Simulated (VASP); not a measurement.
# BaTiO3 in VASP: a series of runs

The runs below take BaTiO3 through single point, with PBEsol+D3(BJ), BLYP+D3(BJ).

Everything below comes from runs of VASP 6.6.1. Logs are shortened: lines on timing, memory, paths and dates and some standing lists are left out, and cuts for length are marked.

### Step 1. The cell of the first run

The typed cell holds 5 atoms: a = 3.952 Å, b = 3.953 Å, c = 3.953 Å, α = 89.94°, β = 89.94°, γ = 89.94°.

### Step 2. Single point, PBEsol+D3(BJ)

Contents of INCAR:

```
SYSTEM = BaTiO3
PREC     = Accurate       ! precision mode
ENCUT    = 520            ! plane-wave cutoff, eV
EDIFF    = 1E-6           ! SCF threshold, eV
ISMEAR   = -1             ! smearing method
SIGMA    = 0.05           ! smearing width, eV
LREAL    = .False.        ! projectors in reciprocal space
LASPH    = .True.         ! aspherical terms in the spheres
NELM     = 60             ! most SCF steps
ALGO     = Normal         ! electronic algorithm
ISIF     = 2              ! what is computed and relaxed
LWAVE    = .False.        ! write WAVECAR
LCHARG   = .False.        ! write CHGCAR
GGA      = PS             ! functional
IVDW     = 12             ! dispersion correction
NBANDS   = 28             ! bands
```

Contents of KPOINTS:

```
Automatic mesh
0
Gamma
  7 7 7
  0 0 0
```

Contents of POSCAR:

```
BaTiO3
1.0
    2.7932966492      1.6126856382      2.2842383556
   -2.7934402694      1.6127584634      2.2843622781
   -0.0000087416     -3.2260046959      2.2846951862
Ba Ti O
1 1 3
Direct
   -0.0001215068      0.9999075158     -0.0000353094
    0.5082688226      0.5083444956      0.5085026789
    0.4913977525      0.4913765891      0.9876137529
    0.4913806935      0.9877193250      0.4913129810
    0.9877742382      0.4913520645      0.4913058867
```

Potentials or basis: VASP PAW PBE potentials, release 64 (Ba_sv, Ti_sv, O).

The run is started by

```sh
$ cat potpaw_PBE.64/Ba_sv/POTCAR potpaw_PBE.64/Ti_sv/POTCAR potpaw_PBE.64/O/POTCAR > POTCAR
$ mpirun -np 1 vasp_std > vasp.out
```

OUTCAR:

```text
SYSTEM = BaTiO3
   PREC = Accurate
   ENCUT = 520
   EDIFF = 1E-6
   ISMEAR = -1
   LREAL = .False.
   LASPH = .True.
   NELM = 60
   ISIF = 2
   GGA = PS
   IVDW = 12
 IVDW          = 12

 ion  position               nearest neighbor table
   1  1.000  1.000  1.000-   5 2.75   4 2.75   3 2.75   4 2.79   3 2.79   5 2.79   3 2.79   5 2.79
                             4 2.79   3 2.84   4 2.84   5 2.85   2 3.37   2 3.40   2 3.40   2 3.40
   2  0.508  0.508  0.509-   3 1.90   4 1.90   5 1.90   5 2.06   4 2.06   3 2.06   1 3.37   1 3.40
                             1 3.40   1 3.40   1 3.44   1 3.44   1 3.44   1 3.48
   3  0.491  0.491  0.988-   2 1.90   2 2.06   1 2.75   1 2.79   1 2.79   1 2.84
   4  0.491  0.988  0.491-   2 1.90   2 2.06   1 2.75   1 2.79   1 2.79   1 2.84
   5  0.988  0.491  0.491-   2 1.90   2 2.06   1 2.75   1 2.79   1 2.79   1 2.85

  LATTYP: Found a triclinic cell.
 ALAT       =     5.5867369204
 B/A-ratio  =     0.7074871669
 C/A-ratio  =     1.0000616730
 COS(alpha) =     0.0000152397
 COS(beta)  =     0.4999465893
 COS(gamma) =     0.7067629062

  Lattice vectors:

 A1 = (   5.5867369186,  -0.0000728252,  -0.0001239225)
 A2 = (   2.7934402694,  -1.6127584634,  -2.2843622781)
 A3 = (   2.7933053908,   4.8386903341,  -0.0004568306)

Analysis of symmetry for initial positions (statically):
=====================================================================
 Subroutine PRICEL returns:
 Original cell was already a primitive cell.

 Routine SETGRP: Setting up the symmetry group for a
 triclinic supercell.

 Subroutine GETGRP returns: Found  1 space group operations
 (whereof  1 operations were pure point group operations)
 out of a pool of  2 trial point group operations.

The static configuration has the point symmetry C_1 .

Analysis of symmetry for dynamics (positions and initial velocities):
=====================================================================
 Subroutine PRICEL returns:
 Original cell was already a primitive cell.

 Routine SETGRP: Setting up the symmetry group for a
 triclinic supercell.

 Subroutine GETGRP returns: Found  1 space group operations
 (whereof  1 operations were pure point group operations)
 out of a pool of  2 trial point group operations.

The dynamic configuration has the point symmetry C_1 .

 Subroutine INISYM returns: Found  1 space group operations
 (whereof  1 operations are pure point group operations),
 and found     1 'primitive' translations

----------------------------------------------------------------------------------------

                                     Primitive cell

  volume of cell :      61.7543

  direct lattice vectors                    reciprocal lattice vectors
     2.793296649  1.612685638  2.284238356     0.178999947  0.103347210  0.145927629
    -2.793440269  1.612758463  2.284362278    -0.178990779  0.103342544  0.145919670
    -0.000008742 -3.226004696  2.284695186     0.000000542 -0.206654031  0.145898291

  length of vectors
     3.952341838  3.952544676  3.953092257     0.253014821  0.253001838  0.252966797

  position of ions in fractional coordinates (direct lattice)
     0.999878493  0.999907516  0.999964691
     0.508268823  0.508344496  0.508502679
     0.491397752  0.491376589  0.987613753
     0.491380693  0.987719325  0.491312981
     0.987774238  0.491352064  0.491305887

  ion indices of the primitive-cell ions
   primitive index   ion index
                 1           1
                 2           2
                 3           3
                 4           4
                 5           5

----------------------------------------------------------------------------------------

 KPOINTS: Automatic mesh

Automatic generation of k-mesh.
 Grid dimensions read from file:
 generate k-points for:    7    7    7

 Generating k-lattice:

  Cartesian coordinates                     Fractional coordinates (reciprocal lattice)
     0.025571421  0.014763887  0.020846804     0.142857143  0.000000000  0.000000000
    -0.025570111  0.014763221  0.020845667     0.000000000  0.142857143  0.000000000
     0.000000077 -0.029522004  0.020842613     0.000000000  0.000000000  0.142857143

  Length of vectors
     0.036144974  0.036143120  0.036138114

  Shift w.r.t. Gamma in fractional coordinates (k-lattice)
     0.000000000  0.000000000  0.000000000

 Subroutine IBZKPT returns following result:
 ===========================================

 Found    172 irreducible k-points:

 Following reciprocal coordinates:
            Coordinates               Weight
  0.000000  0.000000  0.000000      1.000000
  0.142857  0.000000  0.000000      2.000000
  0.285714  0.000000 -0.000000      2.000000
  0.428571  0.000000 -0.000000      2.000000
  0.000000  0.142857 -0.000000      2.000000
  0.142857  0.142857 -0.000000      2.000000
[... 16 lines left out ...]
 -0.428571  0.428571 -0.000000      2.000000
 -0.285714  0.428571 -0.000000      2.000000
 [... further k-points ...]
   k-points           NKPTS =    172   k-points in BZ     NKDIM =    172   number of bands    NBANDS=     28
   number of dos      NEDOS =    301   number of ions     NIONS =      5
   total plane-waves  NPLWV =  27000
   dimension x,y,z NGX =    30 NGY =   30 NGZ =   30
   dimension x,y,z NGXF=    60 NGYF=   60 NGZF=   60
   ions per type =               1   1   3
   NGX,Y,Z   is equivalent  to a cutoff of  12.62, 12.62, 12.62 a.u.
   NGXF,Y,Z  is equivalent  to a cutoff of  25.24, 25.24, 25.23 a.u.
 SYSTEM =  BaTiO3
   PREC   = accura    normal or accurate (medium, high low for compatibility)
   ISTART =      0    job   : 0-new  1-cont  2-samecut
   ICHARG =      2    charge: 1-file 2-atom 10-const
   ISPIN  =      1    spin polarized calculation?
   LNONCOLLINEAR =      F non collinear calculations
   LSORBIT =      F    spin-orbit coupling
   LASPH  =      T    aspherical Exc in radial PAW
   ENCUT  =  520.0 eV  38.22 Ry    6.18 a.u.   7.35  7.35  7.35*2*pi/ulx,y,z
   NELM   =     60;   NELMIN=  2; NELMDL= -5     # of ELM steps
   EDIFF  = 0.1E-05   stopping-criterion for ELM
   LREAL  =      F    real-space projection
[... 7 lines left out ...]
   TEBEG  =    0.0;   TEEND  =   0.0 temperature during run
   PSTRESS=    0.0 pullay stress
   NELECT =      40.0000    total number of electrons
   NUPDOWN=      -1.0000    fix difference up-down
   EMIN   =  10.00;   EMAX   =-10.00  energy-range for DOS
   EFERMI =   0.00;   METHOD = LEGACY
   ISMEAR =    -1;   SIGMA  =   0.05  broadening in eV -4-tet -1-fermi 0-gaus
   EFERMI_NEDOS =   21; number of points for ismear=-14 and -15
   IALGO  =     38    algorithm
   IMIX   =      4    mixing-type and parameters
     AMIX     =   0.40;   BMIX     =  1.00
     AMIX_MAG =   1.60;   BMIX_MAG =  1.00
  volume/ion in A,a.u.               =      12.35        83.35
  Fermi-wavevector in a.u.,A,eV,Ry     =   1.416464  2.676729 27.298338  2.006371
  Thomas-Fermi vector in A             =   2.537796
   LORBIT       =      0    0 simple, 1 ext, 2 COOP (PROOUT), +10 PAW based schemes
   GGA     = PS    functional components
   LHFCALC =     F    Hartree Fock is set to
   AEXX    =    0.0000 exact exchange contribution
   IVDW    =    12    specifies the selected vdW correction
   LEPSILON=     F    determine dielectric tensor
   LRPA    =     F    only Hartree local field effects (RPA)
 non-spin polarized calculation
  energy-cutoff  :      520.00
  volume of cell :       61.75
 maximum number of plane-waves:      1695
 NGX is ok and might be reduce to    30

 number of electron      40.0000016 magnetization

 Free energy of the ion-electron system (eV)
  ---------------------------------------------------
  ext. energy  EPLUGINS =         0.00000000
  ---------------------------------------------------
  free energy    TOTEN  =       -41.96433803 eV

  energy without entropy =      -41.96433803  energy(sigma->0) =      -41.96433803

 E-fermi :   5.0464     XC(G=0): -11.7102

 val. band max:        3.8948180528   @ k =   0.4286   0.4286   0.4286
 cond. band min:       6.0285443314   @ k =   0.0000   0.0000   0.0000
 fundamental gap:      2.1337262786
 Fermi energy:         5.0463625571

 k-point     1 :       0.0000    0.0000    0.0000
  band No.  band energies     occupation
      1     -52.1004      2.00000
      2     -28.4686      2.00000
      3     -28.4681      2.00000
      4     -28.4639      2.00000
      5     -20.7114      2.00000
      6     -12.9097      2.00000
[... 20 lines left out ...]
     27       8.9320      0.00000
     28      11.5619      0.00000

 k-point     2 :       0.1429    0.0000    0.0000
  band No.  band energies     occupation
      1     -52.1001      2.00000
      2     -28.4794      2.00000
      3     -28.4680      2.00000
      4     -28.4647      2.00000
      5     -20.6837      2.00000
      6     -12.9334      2.00000
[... 20 lines left out ...]
     27       9.3543      0.00000
     28      12.0637      0.00000

 k-point     3 :       0.2857    0.0000   -0.0000
  band No.  band energies     occupation
      1     -52.0996      2.00000
      2     -28.5071      2.00000
      3     -28.4669      2.00000
      4     -28.4638      2.00000
      5     -20.6201      2.00000
      6     -13.0632      2.00000
[... 20 lines left out ...]
     27      10.4277      0.00000
     28      12.4424      0.00000

 k-point     4 :       0.4286    0.0000   -0.0000
  band No.  band energies     occupation
      1     -52.0991      2.00000
      2     -28.5292      2.00000
      3     -28.4660      2.00000
      4     -28.4629      2.00000
      5     -20.5677      2.00000
      6     -13.2041      2.00000
[... 578 lines left out ...]
     27      12.2627      0.00000
     28      13.9629      0.00000

 k-point    23 :      -0.4286    0.4286   -0.0000
  band No.  band energies     occupation
      1     -52.0979      2.00000
      2     -28.5265      2.00000
      3     -28.5232      2.00000
      4     -28.4622      2.00000
      5     -20.4770      2.00000
      6     -12.6530      2.00000
[... 20 lines left out ...]
     27      12.2618      0.00000
     28      13.9679      0.00000

 k-point    24 :      -0.2857    0.4286   -0.0000
  band No.  band energies     occupation
      1     -52.0983      2.00000
      2     -28.5267      2.00000
      3     -28.5031      2.00000
      4     -28.4630      2.00000
      5     -20.5098      2.00000
      6     -12.8641      2.00000
[... 20 lines left out ...]
     27      12.6113      0.00000
     28      13.0506      0.00000

 [... further k-points ...]

------------------------ aborting loop because EDIFF is reached ----------------------------------------

 Edisp (eV)   -1.37366

 E8    (eV) :    -0.9514

  FORCE on cell =-STRESS in cart. coord.  units (eV):
  Direction    XX          YY          ZZ          XY          YZ          ZX
  --------------------------------------------------------------------------------------
  -------------------------------------------------------------------------------------
  Total       0.82733     0.82686     0.82388    -0.00027     0.00032    -0.00044
  in kB      21.46452    21.45226    21.37503    -0.00708     0.00823    -0.01151
  external pressure =       21.43 kB  Pullay stress =        0.00 kB

 VOLUME and BASIS-vectors are now :
 -----------------------------------------------------------------------------
  energy-cutoff  :      520.00
  volume of cell :       61.75
      direct lattice vectors                 reciprocal lattice vectors
     2.793296649  1.612685638  2.284238356     0.178999947  0.103347210  0.145927629
    -2.793440269  1.612758463  2.284362278    -0.178990779  0.103342544  0.145919670
    -0.000008742 -3.226004696  2.284695186     0.000000542 -0.206654031  0.145898291

 POSITION                                       TOTAL-FORCE (eV/Angst)
 -----------------------------------------------------------------------------------
     -0.00023     -0.00079      6.85273         0.000118      0.000230     -0.029224
     -0.00029     -0.00092      3.48402         0.000286      0.000719     -0.040792
     -0.00002     -1.60110      4.50135         0.000027     -0.014484      0.023578
     -1.38657      0.80042      4.50124        -0.012135      0.006905      0.023391
      1.38658      0.80045      4.50122         0.011704      0.006630      0.023046
 -----------------------------------------------------------------------------------
    total drift:                               -0.000022     -0.000024      0.001001

  FREE ENERGIE OF THE ION-ELECTRON SYSTEM (eV)
  ---------------------------------------------------
  free  energy   TOTEN  =       -43.3379994856 eV

  energy  without entropy=      -43.3379994855  energy(sigma->0) =      -43.33799949
```

It took 2.9 min on 1 thread of Intel Xeon Platinum 8559C (Emerald Rapids), shared host; peak memory 0.4 GiB.

Results:

* Free energy: -43.3380 eV
* Pressure: 2.1 GPa
* Largest force: 0.041 eV/Å
* Band gap on the k mesh: 2.13 eV (least direct gap 2.30 eV)
* Dispersion energy per atom: -0.275 eV

Forces on the atoms (eV/Å):
```
Ba   0.000  0.000 -0.029
Ti   0.000  0.001 -0.041
O    0.000 -0.014  0.024
O   -0.012  0.007  0.023
O    0.012  0.007  0.023
```

Levels at points of the mesh, in eV from the valence-band top:
| k point | band 17 | band 18 | band 19 | band 20 | band 21 | band 22 | band 23 | band 24 |
| --- | --- | --- | --- | --- | --- | --- | --- | --- |
| (0.00, 0.00, 0.00) | -1.10 | -0.26 | -0.17 | -0.17 | 2.13 | 2.14 | 2.23 | 4.52 |

Caveat: the PAW data sets were made with another functional, which shifts forces and pressure a little; spin-orbit coupling is left out, which moves the levels of the heavy elements. A k mesh can miss the band edges.

### Step 3. Single point, BLYP+D3(BJ)

This run uses another cell than the first one, of 13.06 Å³/atom.

Contents of INCAR:

```
SYSTEM = BaTiO3
PREC = Accurate
ENCUT = 520
EDIFF = 1E-6
ISMEAR = -1
SIGMA = 0.05
LREAL = .False.
LASPH = .True.
NELM = 100
ALGO = Normal
ISIF = 2
LWAVE = .False.
LCHARG = .False.
GGA = B5
ALDAX = 1.0
AGGAX = 1.0
AGGAC = 1.0
ALDAC = 0.0
IVDW = 12
VDW_S6 = 1.0
VDW_S8 = 2.6996
VDW_A1 = 0.4298
VDW_A2 = 4.2359
NBANDS = 28
```

Contents of KPOINTS:

```
regular mesh
0
Gamma
  7 7 7
  0 0 0
```

Contents of POSCAR:

```
BaTiO3
1.0
    2.8431013293      1.6519892315      2.3251223494
   -2.8433281908      1.6521505877      2.3252854684
    0.0000263078     -3.2933956608      2.3176359795
Ba Ti O
1 1 3
Direct
    0.0028160900      1.0028440294     -0.0113332208
    0.5151913461      0.5152485253      0.4763005487
    0.4893988866      0.4893885225      1.0095868225
    0.4894090169      0.9818337812      0.5020652399
    0.9818846604      0.4893851317      0.5020805997
```

Potentials or basis: VASP PAW PBE potentials, release 64 (Ba_sv, Ti_sv, O).

The run is started by

```sh
$ cat potpaw_PBE.64/Ba_sv/POTCAR potpaw_PBE.64/Ti_sv/POTCAR potpaw_PBE.64/O/POTCAR > POTCAR
$ mpirun -np 1 vasp_std > vasp.out
```

Run time: 3.1 min. Hardware: 1 thread of Intel Xeon Platinum 8559C (Emerald Rapids), shared host; peak memory 0.41 GiB.

It converged, with:

* Free energy: -41.1414 eV
* Pressure: 1.9 GPa
* Largest force: 0.135 eV/Å
* Band gap on the k mesh: 2.44 eV (least direct gap 2.80 eV)
* Dispersion energy per atom: -0.602 eV

Forces in eV/Å, atoms in the order of the input:
```
Ba   0.000 -0.036 -0.012
Ti   0.000 -0.127 -0.046
O    0.000  0.075 -0.038
O   -0.053  0.044  0.048
O    0.052  0.044  0.048
```

Stress tensor (GPa, compression positive):
```
 1.95  0.00  0.00
 0.00  1.85 -0.04
 0.00 -0.04  1.94
```

Levels at points of the mesh, in eV from the valence-band top:
```tsv
k point	band 18	band 19	band 20	band 21	band 22	band 23
(0.00, 0.00, 0.00)	-0.49	-0.36	-0.36	2.44	2.44	2.59
```

Caveat: the PAW data sets were made with another functional, which shifts forces and pressure a little; spin-orbit coupling is left out, which moves the levels of the heavy elements. As with any semilocal functional, this BLYP gap is likely too small.
